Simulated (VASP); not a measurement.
# B16P15 (a cell with a defect) in VASP: a series of runs

The runs below take B16P15 (a cell with a defect) through single point, with PBE.

Everything below comes from runs of VASP 6.6.1. Logs are shortened: lines on timing, memory, paths and dates and some standing lists are left out, and cuts for length are marked.

**1. The cell of the first run**

The cell holds a defect, 31 atoms: a = 7.878 Å, b = 7.878 Å, c = 7.878 Å, α = 109.47°, β = 109.47°, γ = 109.47°.

**2. Single point, PBE**

Contents of INCAR:

```
ALGO     = Normal         # electronic algorithm
EDIFF    = 1E-6           # SCF threshold, eV
ENCUT    = 420            # plane-wave cutoff, eV
GGA      = PE             # functional
GGA_COMPAT= False        
ISIF     = 2              # what is computed and relaxed
ISMEAR   = -1             # smearing method
LASPH    = True           # aspherical terms in the spheres
LCHARG   = True           # write CHGCAR
LELF     = True           # ELF
LREAL    = Auto         
LVHAR    = True         
LWAVE    = False          # write WAVECAR
NBANDS   = 82             # bands
NELECT   = 120.0        
NELM     = 120            # most SCF steps
PREC     = Accurate       # precision mode
SIGMA    = 0.01           # smearing width, eV
```

Contents of KPOINTS:

```
k-points
0
Gamma
  1 1 1
```

Contents of POSCAR:

```
B16P15
1.0
   -4.5480984000      4.5480984000     -4.5480984000
    4.5480984000      4.5480984000      4.5480984000
    4.5480984000     -4.5480984000     -4.5480984000
B P
16 15
Direct
   -0.0017750276     -0.0042312189     -0.0051379715
    0.0118939819      0.2538149790      0.7595441427
    0.0102781417      0.5097757999      0.5115048742
   -0.0044480128      0.7425800198      0.2460254598
    0.2480535601      0.0089362622      0.7465135319
    0.2368016048      0.2141004689      0.4648204181
    0.2477686059      0.4993434179      0.2628733802
    0.2473783329      0.7503982324      0.0016384870
    0.5045347084     -0.0056727005      0.5017640999
    0.5022909135      0.2496624743      0.2417660972
    0.4926463332      0.5007592844      0.0301010418
    0.4999881929      0.7949528972      0.7567381348
    0.7098352358     -0.0390609403      0.2089157746
    0.7528866350      0.2558555022     -0.0028074371
    0.7895353583      0.4963649203      0.7443038172
    0.7503280932      0.7468405917      0.5009708013
   -0.0015573542     -0.0022771055      0.7476743467
    0.1215716881      0.3381129573      0.5958980571
   -0.0019230015      0.4983200232      0.2533013578
   -0.0060988126      0.7481912660     -0.0009057632
    0.2534450442     -0.0078096375      0.4972117578
    0.2539367882      0.2493493764      0.2438551022
    0.2477280395      0.5079257960      0.0162744940
    0.2503138455      0.7653619587      0.7593440590
    0.5021014937      0.0000899277      0.2501896177
    0.5007905062      0.2479673703     -0.0120820825
    0.5019493422      0.7408898629      0.5004157342
    0.7591470536      0.0094316341      0.0031559344
    0.7530359282      0.2449918410      0.7442166379
    0.7467328543      0.4944882019      0.4918342356
    0.7526677523      0.7497719267      0.2513759377
```

Potentials or basis: VASP PAW PBE potentials, release 64 (B, P).

Launch:

```bash
$ cat potpaw_PBE.64/B/POTCAR potpaw_PBE.64/P/POTCAR > POTCAR
$ mpirun -np 1 vasp_gam > vasp.out
```

OUTCAR:

```text
EDIFF = 1E-6
   ENCUT = 420
   GGA = PE
   ISIF = 2
   ISMEAR = -1
   LASPH = True
   LREAL = Auto
   NELECT = 120.0
   NELM = 120
   PREC = Accurate

 ion  position               nearest neighbor table
   1  0.998  0.996  0.995-  28 1.94  20 1.95  17 1.95  22 1.99
   2  0.012  0.254  0.760-  18 1.94  17 1.95  23 1.97  29 1.98
   3  0.010  0.510  0.512-  24 1.95  19 1.97  30 1.99  18 2.01
   4  0.996  0.743  0.246-  31 1.95  19 1.95  20 1.96  21 1.99
   5  0.248  0.009  0.747-  26 1.93  21 1.94  17 1.94  24 1.96
   6  0.237  0.214  0.465-  18 1.84  21 1.89  22 1.89
   7  0.248  0.499  0.263-  27 1.93  19 1.94  22 1.94  23 1.97
   8  0.247  0.750  0.002-  23 1.95  24 1.96  25 1.98  20 1.98
   9  0.505  0.994  0.502-  29 1.95  21 1.96  27 1.99  25 1.99
  10  0.502  0.250  0.242-  30 1.94  22 1.96  25 1.99  26 1.99
  11  0.493  0.501  0.030-  23 1.92  26 1.93  31 1.93
  12  0.500  0.795  0.757-  24 1.91  28 1.91  27 1.93
  13  0.710  0.961  0.209-  25 1.87  28 1.91  31 1.91
  14  0.753  0.256  0.997-  26 1.94  19 1.96  29 1.97  28 1.97
  15  0.790  0.496  0.744-  30 1.90  20 1.90  29 1.90
  16  0.750  0.747  0.501-  27 1.94  30 1.96  17 1.96  31 1.98
  17  0.998  0.998  0.748-   5 1.94   1 1.95   2 1.95  16 1.96
  18  0.122  0.338  0.596-   6 1.84   2 1.94   3 2.01  23 2.78  24 2.82
  19  0.998  0.498  0.253-   7 1.94   4 1.95  14 1.96   3 1.97
  20  0.994  0.748  0.999-  15 1.90   1 1.95   4 1.96   8 1.98
  21  0.253  0.992  0.497-   6 1.89   5 1.94   9 1.96   4 1.99
  22  0.254  0.249  0.244-   6 1.89   7 1.94  10 1.96   1 1.99
  23  0.248  0.508  0.016-  11 1.92   8 1.95   7 1.97   2 1.97  18 2.78
  24  0.250  0.765  0.759-  12 1.91   3 1.95   8 1.96   5 1.96  18 2.82
  25  0.502  0.000  0.250-  13 1.87   8 1.98  10 1.99   9 1.99
  26  0.501  0.248  0.988-   5 1.93  11 1.93  14 1.94  10 1.99
  27  0.502  0.741  0.500-  12 1.93   7 1.93  16 1.94   9 1.99
  28  0.759  0.009  0.003-  13 1.91  12 1.91   1 1.94  14 1.97
  29  0.753  0.245  0.744-  15 1.90   9 1.95  14 1.97   2 1.98
  30  0.747  0.494  0.492-  15 1.90  10 1.94  16 1.96   3 1.99
  31  0.753  0.750  0.251-  13 1.91  11 1.93   4 1.95  16 1.98

  LATTYP: Found a body centered cubic cell.
 ALAT       =     9.0961968000

  Lattice vectors:

 A1 = (  -4.5480984000,   4.5480984000,  -4.5480984000)
 A2 = (   4.5480984000,   4.5480984000,   4.5480984000)
 A3 = (   4.5480984000,  -4.5480984000,  -4.5480984000)

Analysis of symmetry for initial positions (statically):
=====================================================================
 Subroutine PRICEL returns:
 Original cell was already a primitive cell.

 Routine SETGRP: Setting up the symmetry group for a
 body centered cubic supercell.

 Subroutine GETGRP returns: Found  1 space group operations
 (whereof  1 operations were pure point group operations)
 out of a pool of 48 trial point group operations.

The static configuration has the point symmetry C_1 .

Analysis of symmetry for dynamics (positions and initial velocities):
=====================================================================
 Subroutine PRICEL returns:
 Original cell was already a primitive cell.

 Routine SETGRP: Setting up the symmetry group for a
 body centered cubic supercell.

 Subroutine GETGRP returns: Found  1 space group operations
 (whereof  1 operations were pure point group operations)
 out of a pool of 48 trial point group operations.

The dynamic configuration has the point symmetry C_1 .

 Subroutine INISYM returns: Found  1 space group operations
 (whereof  1 operations are pure point group operations),
 and found     1 'primitive' translations

----------------------------------------------------------------------------------------

                                     Primitive cell

  volume of cell :     376.3133

  direct lattice vectors                    reciprocal lattice vectors
    -4.548098400  4.548098400 -4.548098400     0.000000000  0.109936056 -0.109936056
     4.548098400  4.548098400  4.548098400     0.109936056  0.109936056  0.000000000
     4.548098400 -4.548098400 -4.548098400     0.109936056  0.000000000 -0.109936056

  length of vectors
     7.877537507  7.877537507  7.877537507     0.155473061  0.155473061  0.155473061

  position of ions in fractional coordinates (direct lattice)
     0.998224972  0.995768781  0.994862029
     0.011893982  0.253814979  0.759544143
     0.010278142  0.509775800  0.511504874
     0.995551987  0.742580020  0.246025460
     0.248053560  0.008936262  0.746513532
     0.236801605  0.214100469  0.464820418
[... 23 lines left out ...]
     0.746732854  0.494488202  0.491834236
     0.752667752  0.749771927  0.251375938

  ion indices of the primitive-cell ions
   primitive index   ion index
                 1           1
                 2           2
                 3           3
                 4           4
                 5           5
                 6           6
[... 23 lines left out ...]
                30          30
                31          31

----------------------------------------------------------------------------------------

 KPOINTS: k-points

Automatic generation of k-mesh.
 Grid dimensions read from file:
 generate k-points for:    1    1    1

 Generating k-lattice:

  Cartesian coordinates                     Fractional coordinates (reciprocal lattice)
     0.000000000  0.109936056 -0.109936056     1.000000000  0.000000000  0.000000000
     0.109936056  0.109936056  0.000000000     0.000000000  1.000000000  0.000000000
     0.109936056  0.000000000 -0.109936056     0.000000000  0.000000000  1.000000000

  Length of vectors
     0.155473061  0.155473061  0.155473061

  Shift w.r.t. Gamma in fractional coordinates (k-lattice)
     0.000000000  0.000000000  0.000000000

 Subroutine IBZKPT returns following result:
 ===========================================

 Found      1 irreducible k-points:

 Following reciprocal coordinates:
            Coordinates               Weight
  0.000000  0.000000  0.000000      1.000000
   k-points           NKPTS =      1   k-points in BZ     NKDIM =      1   number of bands    NBANDS=     82
   number of dos      NEDOS =    301   number of ions     NIONS =     31
   total plane-waves  NPLWV = 157464
   dimension x,y,z NGX =    54 NGY =   54 NGZ =   54
   dimension x,y,z NGXF=   108 NGYF=  108 NGZF=  108
   ions per type =              16  15
   NGX,Y,Z   is equivalent  to a cutoff of  11.40, 11.40, 11.40 a.u.
   NGXF,Y,Z  is equivalent  to a cutoff of  22.79, 22.79, 22.79 a.u.
 SYSTEM =  unknown system
   PREC   = accura    normal or accurate (medium, high low for compatibility)
   ISTART =      0    job   : 0-new  1-cont  2-samecut
   ICHARG =      2    charge: 1-file 2-atom 10-const
   ISPIN  =      1    spin polarized calculation?
   LNONCOLLINEAR =      F non collinear calculations
   LSORBIT =      F    spin-orbit coupling
   LASPH  =      T    aspherical Exc in radial PAW
   ENCUT  =  420.0 eV  30.87 Ry    5.56 a.u.  13.16 13.16 13.16*2*pi/ulx,y,z
   NELM   =    120;   NELMIN=  2; NELMDL= -5     # of ELM steps
   EDIFF  = 0.1E-05   stopping-criterion for ELM
   LREAL  =      T    real-space projection
   EDIFFG = 0.1E-04   stopping-criterion for IOM
   NSW    =      0    number of steps for IOM
[... 5 lines left out ...]
   TEBEG  =    0.0;   TEEND  =   0.0 temperature during run
   PSTRESS=    0.0 pullay stress
   NELECT =     120.0000    total number of electrons
   NUPDOWN=      -1.0000    fix difference up-down
   EMIN   =  10.00;   EMAX   =-10.00  energy-range for DOS
   EFERMI =   0.00;   METHOD = LEGACY
   ISMEAR =    -1;   SIGMA  =   0.01  broadening in eV -4-tet -1-fermi 0-gaus
   EFERMI_NEDOS =   21; number of points for ismear=-14 and -15
   IALGO  =     38    algorithm
   IMIX   =      4    mixing-type and parameters
     AMIX     =   0.40;   BMIX     =  1.00
     AMIX_MAG =   1.60;   BMIX_MAG =  1.00
  volume/ion in A,a.u.               =      12.14        81.92
  Fermi-wavevector in a.u.,A,eV,Ry     =   1.118456  2.113575 17.020110  1.250943
  Thomas-Fermi vector in A             =   2.255087
   LORBIT       =      0    0 simple, 1 ext, 2 COOP (PROOUT), +10 PAW based schemes
   GGA     = PE    functional components
   LHFCALC =     F    Hartree Fock is set to
   AEXX    =    0.0000 exact exchange contribution
   IVDW    =     0    specifies the selected vdW correction
   LEPSILON=     F    determine dielectric tensor
   LRPA    =     F    only Hartree local field effects (RPA)
 non-spin polarized calculation
  energy-cutoff  :      420.00
  volume of cell :      376.31
 maximum number of plane-waves:      3698
 NGX is ok and might be reduce to    54
   NGX = 27   NGY = 27   NGZ = 27

 number of electron     119.9999997 magnetization

 Free energy of the ion-electron system (eV)
  ---------------------------------------------------
  ext. energy  EPLUGINS =         0.00000000
  ---------------------------------------------------
  free energy    TOTEN  =      -212.18898134 eV

  energy without entropy =     -212.18898134  energy(sigma->0) =     -212.18898134

 E-fermi :   6.4701     XC(G=0): -10.5216

 val. band max:        6.2158782323   @ k =   0.0000   0.0000   0.0000
 cond. band min:       6.7223943986   @ k =   0.0000   0.0000   0.0000
 fundamental gap:      0.5065161663
 Fermi energy:         6.4700673240

 k-point     1 :       0.0000    0.0000    0.0000
  band No.  band energies     occupation
      1      -8.4746      2.00000
      2      -6.2320      2.00000
      3      -6.0662      2.00000
      4      -5.9006      2.00000
      5      -5.8632      2.00000
      6      -5.8169      2.00000
[... 64 lines left out ...]
     71       9.7717      0.00000
     72      10.2030      0.00000
 [bands above 72 left out]

------------------------ aborting loop because EDIFF is reached ----------------------------------------

  FORCE on cell =-STRESS in cart. coord.  units (eV):
  Direction    XX          YY          ZZ          XY          YZ          ZX
  --------------------------------------------------------------------------------------
  -------------------------------------------------------------------------------------
  Total      -21.6934483    -24.5214651    -26.4714353      0.0356879     -1.1956195      1.7146820
  in kB      -92.3612126   -104.4016709   -112.7037907      0.1519437     -5.0904246      7.3003659
  external PRESSURE =    -103.1555581 kB  Pullay stress =       0.0000000 kB

 VOLUME and BASIS-vectors are now :
 -----------------------------------------------------------------------------
  energy-cutoff  :      420.00
  volume of cell :      376.31
      direct lattice vectors                 reciprocal lattice vectors
    -4.548098400  4.548098400 -4.548098400     0.000000000  0.109936056 -0.109936056
     4.548098400  4.548098400  4.548098400     0.109936056  0.109936056  0.000000000
     4.548098400 -4.548098400 -4.548098400     0.109936056  0.000000000 -0.109936056

 POSITION                                       TOTAL-FORCE (eV/Angst)
 -----------------------------------------------------------------------------------
      4.51356      4.54415     -4.53590         0.056897      0.026821     -0.045003
      4.55476     -2.24601     -2.35420         0.008620     -0.031472      0.106217
      4.59814      0.03888     -0.05461        -0.307899     -0.154639     -0.390379
     -0.03159      6.78625     -2.26949         0.011279      0.072503     -0.035674
      2.30769     -2.22640     -4.48275        -0.020552     -0.029741     -0.058963
      2.01080     -0.06330     -2.21730         0.062553     -0.083066      0.062486
[... 23 lines left out ...]
      1.08968      3.40828     -3.38414        -0.076526      0.078845     -0.124415
      1.13011      5.68996     -1.15645         0.097005      0.057828     -0.156996
 -----------------------------------------------------------------------------------
    total drift:                               -0.000065      0.004255     -0.001179

  FREE ENERGIE OF THE ION-ELECTRON SYSTEM (eV)
  ---------------------------------------------------
  free  energy   TOTEN  =      -212.1889813427 eV

  energy  without entropy=     -212.1889813426  energy(sigma->0) =     -212.18898134
```

Wall time 99 s (1 thread of Intel Xeon 8259CL, shared host); peak memory 0.36 GiB.

What came out:

```
Free energy   : -212.1890 eV
Largest force : 1.451 eV/Å
```

Forces in eV/Å, atoms in the order of the input:
```
B    0.057  0.027 -0.045
B    0.009 -0.031  0.106
B   -0.308 -0.155 -0.390
B    0.011  0.073 -0.036
B   -0.021 -0.030 -0.059
B    0.063 -0.083  0.062
B   -0.077  0.030  0.006
B    0.019  0.024  0.008
B    0.001 -0.008 -0.020
B    0.037  0.070  0.017
B    0.296  0.014 -0.313
B    0.004  0.037  0.016
B    0.045  0.039 -0.081
B    0.051  0.051 -0.022
B   -0.021 -0.025 -0.015
B    0.034 -0.034 -0.128
P    0.057  0.029 -0.065
P   -0.207 -0.588  1.310
P    0.032  0.100 -0.017
P    0.013  0.001  0.019
P    0.047  0.083 -0.031
P    0.024  0.015 -0.096
P   -0.128  0.071  0.038
P    0.038  0.065  0.000
P   -0.034  0.052 -0.021
P   -0.030  0.064  0.057
P   -0.071  0.008  0.004
P    0.031  0.006  0.001
P    0.006 -0.041 -0.025
P   -0.077  0.079 -0.124
P    0.097  0.058 -0.157
```

Caveat: the k points lie up to 0.98 Å⁻¹ apart; the cell carries a net charge on a neutralising background, which shifts energy and pressure; the cell is charged against a uniform background, so pressure and absolute levels hang on convention.

**3. Single point, PBE**

Contents of INCAR:

```
ALGO = Normal
EDIFF = 1E-6
ENCUT = 420
GGA = PE
GGA_COMPAT = F
ISIF = 2
ISMEAR = -1
LASPH = T
LCHARG = F
LREAL = Auto
LWAVE = F
NBANDS = 82
NELECT = 120.0
NELM = 120
PREC = Accurate
SIGMA = 0.01
```

KPOINTS is that of step 2.

Contents of POSCAR:

```
B16P15
1.0
   -4.5480984000      4.5480984000     -4.5480984000
    4.5480984000      4.5480984000      4.5480984000
    4.5480984000     -4.5480984000     -4.5480984000
B P
16 15
Direct
   -0.0013964078     -0.0073177836     -0.0097590237
    0.0256241158      0.2575278494      0.7683380377
   -0.0012296348      0.5422486022      0.5073123528
   -0.0063400123      0.7393358068      0.2449058710
    0.2507719490      0.0140237731      0.7465671807
    0.2505761529      0.2161512161      0.4659032883
    0.2507872301      0.5046622342      0.2700318665
    0.2507585368      0.7499638750      0.0032103527
    0.5077934330     -0.0036005158      0.5019704499
    0.5029063355      0.2448899303      0.2423590923
    0.4758390891      0.4827674793     -0.0065660409
    0.5028731348      0.7944437834      0.7593525241
    0.7063255272     -0.0431462741      0.2024297671
    0.7530413150      0.2510268907     -0.0058015455
    0.7951551796      0.5011985888      0.7468542237
    0.7485095309      0.7487071960      0.4919414233
   -0.0025832774     -0.0052485672      0.7421371974
    0.2504926015      0.3923911365      0.6972792189
   -0.0048488397      0.4919465902      0.2520401713
   -0.0002018426      0.7490202938      0.0012684422
    0.2507218182     -0.0135322490      0.4937033684
    0.2507730484      0.2480575178      0.2381380975
    0.2507098351      0.5132627517      0.0291146955
    0.2507928368      0.7610735731      0.7587903111
    0.5016934110      0.0000049471      0.2521828683
    0.5041102453      0.2481729507     -0.0046017034
    0.5063994438      0.7475217555      0.5076431504
    0.7627064533      0.0087934553      0.0032572954
    0.7595494196      0.2502214992      0.7446777097
    0.7388358176      0.4967932312      0.4913164368
    0.7419191942      0.7414858263      0.2358675881
```

Potentials or basis: VASP PAW PBE potentials, release 64 (B, P).

Launch:

```bash
$ cat potpaw_PBE.64/B/POTCAR potpaw_PBE.64/P/POTCAR > POTCAR
$ mpirun -np 1 vasp_gam > vasp.out
```

Wall time 93 s (1 thread of Intel Xeon 8259CL, shared host); peak memory 0.36 GiB.

Results (log left out):

* Free energy: -210.6502 eV
* Largest force: 0.032 eV/Å

Forces in eV/Å, atoms in the order of the input:
```
B    0.002  0.005 -0.002
B    0.001 -0.011 -0.006
B    0.008 -0.002  0.011
B    0.002  0.007 -0.006
B   -0.002 -0.005 -0.008
B   -0.021 -0.007 -0.011
B    0.017  0.001 -0.001
B    0.013 -0.007 -0.006
B    0.007 -0.007  0.010
B    0.000  0.002  0.007
B    0.010 -0.002 -0.016
B    0.014  0.028  0.002
B   -0.007 -0.012 -0.007
B    0.004  0.003  0.007
B   -0.005 -0.004 -0.012
B    0.002  0.004  0.002
P    0.022  0.000 -0.002
P    0.003  0.000  0.027
P   -0.001  0.002  0.003
P   -0.001  0.014 -0.005
P   -0.013  0.020  0.022
P   -0.006 -0.017 -0.017
P   -0.029  0.005  0.003
P   -0.027 -0.010 -0.013
P   -0.003 -0.008  0.015
P    0.021  0.000  0.001
P   -0.003 -0.004  0.001
P   -0.005 -0.009  0.007
P   -0.001  0.017 -0.012
P   -0.004  0.007 -0.007
P    0.000 -0.010  0.012
```

Levels at points of the mesh, in eV from the Fermi level:
| k point | band 56 | band 57 | band 58 | band 59 | band 60 | band 61 | band 62 | band 63 | band 64 | band 65 |
| --- | --- | --- | --- | --- | --- | --- | --- | --- | --- | --- |
| (0.00, 0.00, 0.00) | -1.72 | -1.59 | -1.02 | -0.80 | -0.17 | 0.17 | 0.21 | 0.82 | 1.38 | 1.48 |

Caveat: the k points lie up to 0.98 Å⁻¹ apart; the cell carries a net charge on a neutralising background, which shifts energy and pressure; the cell is charged against a uniform background, so pressure and absolute levels hang on convention.
